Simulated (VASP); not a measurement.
Write the native input for VASP 6.6.1 that does the following.

```yaml
Task: single point
Functional: r2SCAN
Potentials_or_basis: VASP PAW PBE potentials, release 64 (Ta_pv)
Cutoff: 550 eV
k_mesh: 18 × 18 × 18
Occupations: gaussian, width 0.2 eV
Spin: no spin polarisation
Dipole_correction: no
Further_INCAR_settings: ALGO = Normal; EDIFF = 1e-06; NBANDS = 12
```

Crystal: Ta.

```
Ta
1.0
    -1.64500    1.64500    1.64500
     1.64500   -1.64500    1.64500
     1.64500    1.64500   -1.64500
Ta
1
Direct
  0.00000 0.00000 0.00000
```

The input as run:

POSCAR

```
Ta
1.0
   -1.6450000000      1.6450000000      1.6450000000
    1.6450000000     -1.6450000000      1.6450000000
    1.6450000000      1.6450000000     -1.6450000000
Ta
1
Direct
    0.0000000000      0.0000000000      0.0000000000
```

INCAR.step1

```
  PREC = Accurate
  ENCUT = 550
  ISMEAR = 0
  SIGMA = 0.2
  LREAL = F
  LASPH = T
  NELM = 120
  NBANDS = 12
  GGA = PE
  ALGO = Normal
  EDIFF = 1E-5
  LWAVE = T
  LCHARG = F
  GGA_COMPAT = F
```

INCAR.step2

```
  PREC = Accurate
  ENCUT = 550
  EDIFF = 1E-6
  ISMEAR = 0
  SIGMA = 0.2
  LREAL = F
  LASPH = T
  NELM = 120
  ALGO = Normal
  ISIF = 2
  LWAVE = F
  LCHARG = F
  METAGGA = R2SCAN
  LMIXTAU = T
  NBANDS = 12
  ISTART = 1
  GGA_COMPAT = F
```

KPOINTS

```
regular mesh
0
Gamma
  18 18 18
```

Potentials or basis: VASP PAW PBE potentials, release 64 (Ta_pv).

Launch:

```sh
$ cat potpaw_PBE.64/Ta_pv/POTCAR > POTCAR
$ cp INCAR.step1 INCAR
$ mpirun -np 1 vasp_std > vasp.out
$ cp INCAR.step2 INCAR
$ mpirun -np 1 vasp_std > vasp.out
```

Results of the run:

The pressure is 3.5 GPa. The band gap on the k mesh is zero (an odd number of electrons rules out a gap without spin polarisation).

Caveat: the cell stands under pressure; the PAW data sets were made with another functional, which shifts forces and pressure a little; spin-orbit coupling is left out, which moves the levels of the heavy elements.

It used 130 s of CPU time on 1 thread of Intel Xeon 8481C, on a shared host.
